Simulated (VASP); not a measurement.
# AlN (Cm) in VASP: further runs

AlN is run at these levels: PBEsol; tasks: single point.

Everything below comes from runs of VASP 6.6.1. Logs are shortened: lines on timing, memory, paths and dates and some standing lists are left out, and cuts for length are marked.

## (1) The cell of the first run

Symmetry: Cm, No. 8, monoclinic system. The conventional cell has a = 6.190 Å, b = 6.190 Å, c = 4.377 Å, α = 90.00°, β = 90.00°, γ = 90.00°. Within 2.0 Å of Al (site symmetry m) lie 3 N at 1.53 to 1.93 Å. Within 2.5 Å of Al (site symmetry 1) lie 4 N at 1.90 Å. Within 2.5 Å of Al (site symmetry m) lie 4 N at 1.90 Å and 1 Al at 2.47 Å. N (site symmetry m) has 4 Al at 1.53 to 1.90 Å within 2.0 Å. Within 2.5 Å of N (site symmetry 1) lie 4 Al at 1.90 to 1.93 Å. N (site symmetry m) has 4 Al at 1.90 to 2.50 Å within 2.5 Å.

## (2) Single point, PBEsol (atom 1 (Al) moved by -0.630 Å along [1 1 0] and -0.126 Å along [0 0 1])

File INCAR:

```
SYSTEM = AlN
PREC     = Accurate       ! precision mode
ENCUT    = 520            ! plane-wave cutoff, eV
EDIFF    = 1E-6           ! SCF threshold, eV
ISMEAR   = 0              ! smearing method
SIGMA    = 0.05           ! smearing width, eV
LREAL    = .FALSE.        ! projectors in reciprocal space
LASPH    = .TRUE.         ! aspherical terms in the spheres
NELM     = 80             ! most SCF steps
ALGO     = Normal         ! electronic algorithm
ISIF     = 2              ! what is computed and relaxed
LWAVE    = .FALSE.        ! write WAVECAR
LCHARG   = .TRUE.         ! write CHGCAR
GGA      = PS             ! functional
LELF     = .TRUE.         ! ELF
LVHAR    = .TRUE.       
NBANDS   = 26             ! bands
```

File KPOINTS:

```
regular mesh
0
G
  6 6 6
  0 0 0
```

File POSCAR:

```
AlN
1.0
    4.3771405283      0.0000000000      0.0000000000
    0.0000000000     -4.3771405283      0.0000000000
    0.0000000000      0.0000000000     -4.3771405283
Al N
4 4
Direct
   -0.1017735824      0.0287859161     -0.1017735824
    0.5000000000      0.5000000000      0.0000000000
    0.5000000000      0.0000000000      0.5000000000
    0.0000000000      0.5000000000      0.5000000000
    0.7500000000      0.7500000000      0.7500000000
    0.2500000000      0.2500000000      0.7500000000
    0.2500000000      0.7500000000      0.2500000000
    0.7500000000      0.2500000000      0.2500000000
```

Potentials or basis: VASP PAW PBE potentials, release 64 (Al, N).

Run with:

```
$ cat potpaw_PBE.64/Al/POTCAR potpaw_PBE.64/N/POTCAR > POTCAR
$ mpirun -np 1 vasp_std > vasp.out
```

OUTCAR:

```text
SYSTEM = AlN
   PREC = Accurate
   ENCUT = 520
   EDIFF = 1E-6
   ISMEAR = 0
   LREAL = .FALSE.
   LASPH = .TRUE.
   NELM = 80
   ISIF = 2
   GGA = PS

 ion  position               nearest neighbor table
   1  0.898  0.029  0.898-   5 1.53   6 1.93   8 1.93   3 2.47   7 2.50   2 2.74   4 2.74   4 2.93
                             2 2.93   3 3.16   3 3.16
   2  0.500  0.500  0.000-   5 1.90   6 1.90   7 1.90   8 1.90   1 2.74   1 2.93   3 3.10   4 3.10
                             3 3.10   4 3.10   3 3.10   3 3.10   4 3.10   4 3.10
   3  0.500  0.000  0.500-   5 1.90   6 1.90   7 1.90   8 1.90   1 2.47   2 3.10   4 3.10   2 3.10
                             2 3.10   4 3.10   2 3.10   4 3.10   4 3.10   1 3.16   1 3.16
   4  0.000  0.500  0.500-   5 1.90   6 1.90   7 1.90   8 1.90   1 2.74   1 2.93   2 3.10   3 3.10
                             2 3.10   3 3.10   2 3.10   3 3.10   2 3.10   3 3.10
   5  0.750  0.750  0.750-   1 1.53   2 1.90   3 1.90   4 1.90
   6  0.250  0.250  0.750-   2 1.90   3 1.90   4 1.90   1 1.93
   7  0.250  0.750  0.250-   2 1.90   3 1.90   4 1.90   1 2.50
   8  0.750  0.250  0.250-   2 1.90   3 1.90   4 1.90   1 1.93

  LATTYP: Found a simple cubic cell.
 ALAT       =     4.3771405283

  Lattice vectors:

 A1 = (   4.3771405283,   0.0000000000,   0.0000000000)
 A2 = (   0.0000000000,  -4.3771405283,   0.0000000000)
 A3 = (   0.0000000000,   0.0000000000,  -4.3771405283)

Analysis of symmetry for initial positions (statically):
=====================================================================
 Subroutine PRICEL returns:
 Original cell was already a primitive cell.

 Routine SETGRP: Setting up the symmetry group for a
 simple cubic supercell.

 Subroutine GETGRP returns: Found  2 space group operations
 (whereof  2 operations were pure point group operations)
 out of a pool of 48 trial point group operations.

The static configuration has the point symmetry C_1h.

Analysis of symmetry for dynamics (positions and initial velocities):
=====================================================================
 Subroutine PRICEL returns:
 Original cell was already a primitive cell.

 Routine SETGRP: Setting up the symmetry group for a
 simple cubic supercell.

 Subroutine GETGRP returns: Found  2 space group operations
 (whereof  2 operations were pure point group operations)
 out of a pool of 48 trial point group operations.

The dynamic configuration has the point symmetry C_1h.

 Subroutine INISYM returns: Found  2 space group operations
 (whereof  2 operations are pure point group operations),
 and found     1 'primitive' translations

----------------------------------------------------------------------------------------

                                     Primitive cell

  volume of cell :      83.8632

  direct lattice vectors                    reciprocal lattice vectors
     4.377140528  0.000000000  0.000000000     0.228459652  0.000000000  0.000000000
     0.000000000 -4.377140528  0.000000000     0.000000000 -0.228459652  0.000000000
     0.000000000  0.000000000 -4.377140528     0.000000000  0.000000000 -0.228459652

  length of vectors
     4.377140528  4.377140528  4.377140528     0.228459652  0.228459652  0.228459652

  position of ions in fractional coordinates (direct lattice)
     0.898226418  0.028785916  0.898226418
     0.500000000  0.500000000  0.000000000
     0.500000000  0.000000000  0.500000000
     0.000000000  0.500000000  0.500000000
     0.750000000  0.750000000  0.750000000
     0.250000000  0.250000000  0.750000000
     0.250000000  0.750000000  0.250000000
     0.750000000  0.250000000  0.250000000

  ion indices of the primitive-cell ions
   primitive index   ion index
                 1           1
                 2           2
                 3           3
                 4           4
                 5           5
                 6           6
                 7           7
                 8           8

----------------------------------------------------------------------------------------

 KPOINTS: regular mesh

Automatic generation of k-mesh.
 Grid dimensions read from file:
 generate k-points for:    6    6    6

 Generating k-lattice:

  Cartesian coordinates                     Fractional coordinates (reciprocal lattice)
     0.038076609  0.000000000  0.000000000     0.166666667  0.000000000  0.000000000
     0.000000000 -0.038076609  0.000000000     0.000000000  0.166666667  0.000000000
     0.000000000  0.000000000 -0.038076609     0.000000000  0.000000000  0.166666667

  Length of vectors
     0.038076609  0.038076609  0.038076609

  Shift w.r.t. Gamma in fractional coordinates (k-lattice)
     0.000000000  0.000000000  0.000000000

 Subroutine IBZKPT returns following result:
 ===========================================

 Found     68 irreducible k-points:

 Following reciprocal coordinates:
            Coordinates               Weight
  0.000000  0.000000  0.000000      1.000000
  0.166667  0.000000  0.000000      4.000000
  0.000000  0.166667  0.000000      2.000000
  0.333333  0.000000  0.000000      4.000000
  0.000000  0.333333  0.000000      2.000000
  0.500000  0.000000  0.000000      2.000000
[... 16 lines left out ...]
 -0.333333  0.333333  0.000000      4.000000
 -0.333333  0.000000  0.333333      2.000000
 [... further k-points ...]
   k-points           NKPTS =     68   k-points in BZ     NKDIM =     68   number of bands    NBANDS=     26
   number of dos      NEDOS =    301   number of ions     NIONS =      8
   total plane-waves  NPLWV =  46656
   dimension x,y,z NGX =    36 NGY =   36 NGZ =   36
   dimension x,y,z NGXF=    72 NGYF=   72 NGZF=   72
   ions per type =               4   4
   NGX,Y,Z   is equivalent  to a cutoff of  13.67, 13.67, 13.67 a.u.
   NGXF,Y,Z  is equivalent  to a cutoff of  27.35, 27.35, 27.35 a.u.
 SYSTEM =  AlN
   PREC   = accura    normal or accurate (medium, high low for compatibility)
   ISTART =      0    job   : 0-new  1-cont  2-samecut
   ICHARG =      2    charge: 1-file 2-atom 10-const
   ISPIN  =      1    spin polarized calculation?
   LNONCOLLINEAR =      F non collinear calculations
   LSORBIT =      F    spin-orbit coupling
   LASPH  =      T    aspherical Exc in radial PAW
   ENCUT  =  520.0 eV  38.22 Ry    6.18 a.u.   8.14  8.14  8.14*2*pi/ulx,y,z
   NELM   =     80;   NELMIN=  2; NELMDL= -5     # of ELM steps
   EDIFF  = 0.1E-05   stopping-criterion for ELM
   LREAL  =      F    real-space projection
[... 7 lines left out ...]
   TEBEG  =    0.0;   TEEND  =   0.0 temperature during run
   PSTRESS=    0.0 pullay stress
   NELECT =      32.0000    total number of electrons
   NUPDOWN=      -1.0000    fix difference up-down
   EMIN   =  10.00;   EMAX   =-10.00  energy-range for DOS
   EFERMI =   0.00;   METHOD = LEGACY
   ISMEAR =     0;   SIGMA  =   0.05  broadening in eV -4-tet -1-fermi 0-gaus
   EFERMI_NEDOS =   21; number of points for ismear=-14 and -15
   IALGO  =     38    algorithm
   IMIX   =      4    mixing-type and parameters
     AMIX     =   0.40;   BMIX     =  1.00
     AMIX_MAG =   1.60;   BMIX_MAG =  1.00
  volume/ion in A,a.u.               =      10.48        70.74
  Fermi-wavevector in a.u.,A,eV,Ry     =   1.187411  2.243881 19.183459  1.409944
  Thomas-Fermi vector in A             =   2.323563
   LORBIT       =      0    0 simple, 1 ext, 2 COOP (PROOUT), +10 PAW based schemes
   GGA     = PS    functional components
   LHFCALC =     F    Hartree Fock is set to
   AEXX    =    0.0000 exact exchange contribution
   IVDW    =     0    specifies the selected vdW correction
   LEPSILON=     F    determine dielectric tensor
   LRPA    =     F    only Hartree local field effects (RPA)
 non-spin polarized calculation
 Gauss-broadening in eV      SIGMA  =   0.05
  energy-cutoff  :      520.00
  volume of cell :       83.86
 maximum number of plane-waves:      2301
 NGX is ok and might be reduce to    36

 number of electron      31.9999992 magnetization

 Free energy of the ion-electron system (eV)
  ---------------------------------------------------
  ext. energy  EPLUGINS =         0.00000000
  ---------------------------------------------------
  free energy    TOTEN  =       -58.77168682 eV

  energy without entropy =      -58.77160389  energy(sigma->0) =      -58.77164536

 E-fermi :   6.8839     XC(G=0): -11.0899

 val. band max:        6.8247299211   @ k =   0.0000   0.0000   0.0000
 cond. band min:       6.9391430238   @ k =   0.5000   0.5000   0.5000
 fundamental gap:      0.1144131027
 Fermi energy:         6.8838646319

 k-point     1 :       0.0000    0.0000    0.0000
  band No.  band energies     occupation
      1      -9.5742      2.00000
      2      -7.3117      2.00000
      3      -6.5663      2.00000
      4      -5.4060      2.00000
      5       0.3444      2.00000
      6       0.3748      2.00000
[... 18 lines left out ...]
     25      18.2344      0.00000
     26      18.7525      0.00000

 k-point     2 :       0.1667    0.0000    0.0000
  band No.  band energies     occupation
      1      -9.4684      2.00000
      2      -7.3410      2.00000
      3      -6.6883      2.00000
      4      -5.4485      2.00000
      5       0.4675      2.00000
      6       0.5656      2.00000
[... 18 lines left out ...]
     25      18.1132      0.00000
     26      18.3094      0.00000

 k-point     3 :       0.0000    0.1667    0.0000
  band No.  band energies     occupation
      1      -9.4519      2.00000
      2      -7.4537      2.00000
      3      -6.5533      2.00000
      4      -5.4909      2.00000
      5       0.5240      2.00000
      6       0.5419      2.00000
[... 572 lines left out ...]
 k-point    23 :      -0.3333    0.3333    0.0000
  band No.  band energies     occupation
      1      -8.8448      2.00000
      2      -7.6550      2.00000
      3      -6.9681      2.00000
      4      -5.7383      2.00000
      5       0.2050      2.00000
      6       1.2551      2.00000
[... 18 lines left out ...]
     25      16.4554      0.00000
     26      16.9967      0.00000

 k-point    24 :      -0.3333    0.0000    0.3333
  band No.  band energies     occupation
      1      -8.9013      2.00000
      2      -7.4346      2.00000
      3      -7.1572      2.00000
      4      -5.6895      2.00000
      5       0.2971      2.00000
      6       1.1635      2.00000
[... 18 lines left out ...]
     25      16.2532      0.00000
     26      16.8039      0.00000

 [... further k-points ...]

------------------------ aborting loop because EDIFF is reached ----------------------------------------

  FORCE on cell =-STRESS in cart. coord.  units (eV):
  Direction    XX          YY          ZZ          XY          YZ          ZX
  --------------------------------------------------------------------------------------
  -------------------------------------------------------------------------------------
  Total        2.5180836     11.9520325      2.5180836     -4.7802755      4.7802754     -4.1814383
  in kB       48.1071083    228.3394114     48.1071083    -91.3254962     91.3254943    -79.8849211
  external PRESSURE =     108.1845426 kB  Pullay stress =       0.0000000 kB

 VOLUME and BASIS-vectors are now :
 -----------------------------------------------------------------------------
  energy-cutoff  :      520.00
  volume of cell :       83.86
      direct lattice vectors                 reciprocal lattice vectors
     4.377140528  0.000000000  0.000000000     0.228459652  0.000000000  0.000000000
     0.000000000 -4.377140528  0.000000000     0.000000000 -0.228459652  0.000000000
     0.000000000  0.000000000 -4.377140528     0.000000000  0.000000000 -0.228459652

 POSITION                                       TOTAL-FORCE (eV/Angst)
 -----------------------------------------------------------------------------------
      3.93166     -0.12600     -3.93166         8.988321     -7.540496     -8.988321
      2.18857     -2.18857      0.00000        -1.976495     -0.890543     -1.439893
      2.18857      0.00000     -2.18857        -2.653169      0.729858      2.653169
      0.00000     -2.18857     -2.18857         1.439893     -0.890543      1.976495
      3.28286     -3.28286     -3.28286        -4.911678      8.185789      4.911678
      1.09429     -1.09429     -3.28286        -0.609607      0.128551      0.309943
      1.09429     -3.28286     -1.09429         0.032677      0.148832     -0.032677
      3.28286     -1.09429     -1.09429        -0.309943      0.128551      0.609607
 -----------------------------------------------------------------------------------
    total drift:                               -0.000076     -0.000290      0.000076

  FREE ENERGIE OF THE ION-ELECTRON SYSTEM (eV)
  ---------------------------------------------------
  free  energy   TOTEN  =       -58.7716868237 eV

  energy  without entropy=      -58.7716038894  energy(sigma->0) =      -58.77164536
```

It took 2.7 min on 1 thread of Intel Xeon Platinum 8375C at 2.90GHz (Ice Lake), shared host; peak memory 0.26 GiB.

Results:

```yaml
Free_energy: -58.7717 eV
Pressure: 10.8 GPa
Largest_force: 14.780 eV/Å
Band_gap_on_the_k_mesh: zero (bands 16 and 17 overlap by 0.11 eV)
```

Forces in eV/Å, atoms in the order of the input:
```
Al   8.988 -7.540 -8.988
Al  -1.976 -0.891 -1.440
Al  -2.653  0.730  2.653
Al   1.440 -0.891  1.976
N   -4.912  8.186  4.912
N   -0.610  0.129  0.310
N    0.033  0.149 -0.033
N   -0.310  0.129  0.610
```

Caveat: the cell differs from its parent crystal (atom 1 (Al) moved by -0.630 Å along [1 1 0] and -0.126 Å along [0 0 1]); the stress differs along the axes, from 5 to 23 GPa; semilocal functionals underestimate gaps, and a narrow one can read as zero; the PAW data sets were made with another functional, which shifts forces and pressure a little.

## (3) Single point, PBEsol (atom 1 (Al) moved by -0.378 Å along [1 1 0] and -0.504 Å along [0 0 1])

File INCAR:

```
SYSTEM = AlN
PREC     = Accurate       ! precision mode
ENCUT    = 520            ! plane-wave cutoff, eV
EDIFF    = 1E-6           ! SCF threshold, eV
ISMEAR   = 0              ! smearing method
SIGMA    = 0.05           ! smearing width, eV
LREAL    = .False.        ! projectors in reciprocal space
LASPH    = .True.         ! aspherical terms in the spheres
NELM     = 80             ! most SCF steps
ALGO     = Normal         ! electronic algorithm
ISIF     = 2              ! what is computed and relaxed
LWAVE    = .False.        ! write WAVECAR
LCHARG   = .False.        ! write CHGCAR
GGA      = PS             ! functional
NBANDS   = 26             ! bands
```

File KPOINTS:

```
regular mesh
0
Gamma
  6 6 6
  0 0 0
```

POSCAR, as its differences from that of step 2:

```diff
@@ -8,3 +8,3 @@
 Direct
-   -0.1017735824      0.0287859161     -0.1017735824
+   -0.0610641494      0.1151436644     -0.0610641494
     0.5000000000      0.5000000000      0.0000000000
```

Potentials or basis: VASP PAW PBE potentials, release 64 (Al, N).

Run with:

```
$ cat potpaw_PBE.64/Al/POTCAR potpaw_PBE.64/N/POTCAR > POTCAR
$ mpirun -np 1 vasp_std > vasp.out
```

Run time: 2.5 min. Hardware: 1 thread of Intel Xeon Platinum 8375C at 2.90GHz (Ice Lake), shared host; peak memory 0.26 GiB.

It converged, with:

| Property | Result |
| --- | --- |
| Free energy | -59.6981 eV |
| Pressure | 7.4 GPa |
| Largest force | 7.514 eV/Å |
| Band gap on the k mesh | zero (bands 16 and 17 overlap by 0.11 eV) |

Forces on the atoms (eV/Å):
```
Al   1.537  7.193 -1.537
Al  -1.786 -2.501 -1.096
Al  -1.384  1.583  1.384
Al   1.096 -2.501  1.786
N    0.013 -0.760 -0.013
N    2.072 -1.535  1.654
N    0.107  0.055 -0.107
N   -1.654 -1.535 -2.072
```

Stress tensor (GPa, compression positive):
```
11.25  0.97  6.80
 0.97 -0.42 -0.97
 6.80 -0.97 11.25
```

Levels at points of the mesh, in eV from the Fermi level:
| k point | band 13 | band 14 | band 15 | band 16 | band 17 | band 18 | band 19 | band 20 |
| --- | --- | --- | --- | --- | --- | --- | --- | --- |
| (0.00, 0.00, 0.00) | -2.59 | -0.93 | -0.92 | -0.45 | -0.06 | 2.56 | 3.20 | 3.46 |
| (0.50, 0.00, 0.00) | -2.53 | -2.36 | -1.56 | -0.91 | 2.15 | 4.92 | 5.67 | 5.80 |
| (0.00, 0.50, 0.00) | -2.98 | -2.80 | -1.36 | -0.70 | 2.47 | 5.16 | 5.54 | 5.72 |
| (0.50, 0.50, 0.00) | -2.25 | -1.61 | -1.27 | -0.59 | 3.97 | 6.32 | 6.75 | 7.34 |
| (0.50, 0.00, 0.50) | -2.37 | -2.19 | -1.00 | -0.30 | 3.82 | 6.38 | 6.83 | 7.03 |
| (0.50, 0.50, 0.50) | -1.52 | -0.97 | -0.85 | 0.05 | 4.87 | 5.23 | 5.56 | 5.93 |

Caveat: the cell differs from its parent crystal (atom 1 (Al) moved by -0.378 Å along [1 1 0] and -0.504 Å along [0 0 1]); the stress differs along the axes, from -0 to 11 GPa; semilocal functionals underestimate gaps, and a narrow one can read as zero; the PAW data sets were made with another functional, which shifts forces and pressure a little.

[end of part 1 of 2]

The gap in the log of VASP goes by the Fermi energy; the results here count the filled bands.